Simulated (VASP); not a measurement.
La2ZrO4, 7 atoms in the cell. It takes space group I4/mmm (No. 139, tetragonal). The conventional cell has a = 4.127 Å, b = 4.127 Å, c = 12.939 Å, α = 90.00°, β = 90.00°, γ = 90.00°. La (site symmetry 4mm) has 9 O at 2.28 to 2.92 Å within 3.0 Å. Within 2.7 Å of Zr (site symmetry 4/mmm) lie 6 O at 2.06 to 2.18 Å. Within 3.0 Å of O (site symmetry 4mm) lie 1 Zr at 2.18 Å and 5 La at 2.28 to 2.92 Å and 4 O at 3.00 Å. O (site symmetry mmm) has 2 Zr at 2.06 Å within 2.7 Å. The cell was generated, and may not be a known phase.

| Property | Result |
| --- | --- |
| Program | VASP 6.6.1 |
| Task | single point |
| Functional | PBE |
| Potentials or basis | VASP PAW PBE potentials, release 64 (La, Zr_sv, O) |
| Cutoff | 600 eV |
| k mesh | 4 × 4 × 4 |
| Occupations | gaussian, width 0.15 eV |
| Spin | no spin polarisation |
| Dipole correction | no |
| Further INCAR settings | ALGO = Normal; EDIFF = 1e-06; NBANDS = 38 |

Potentials or basis: VASP PAW PBE potentials, release 64 (La, Zr_sv, O).

Command:

```console
$ cat potpaw_PBE.64/La/POTCAR potpaw_PBE.64/Zr_sv/POTCAR potpaw_PBE.64/O/POTCAR > POTCAR
$ mpirun -np 1 vasp_std > vasp.out
```

Hardware: 1 thread of Intel Xeon 8481C, with other jobs on the host.

Estimate the wall time of this run.

Run time: 3.3 min on 1 thread of Intel Xeon 8481C, with other jobs on the host, peak memory 0.49 GiB. Counts: scf iterations 15, k points 13.
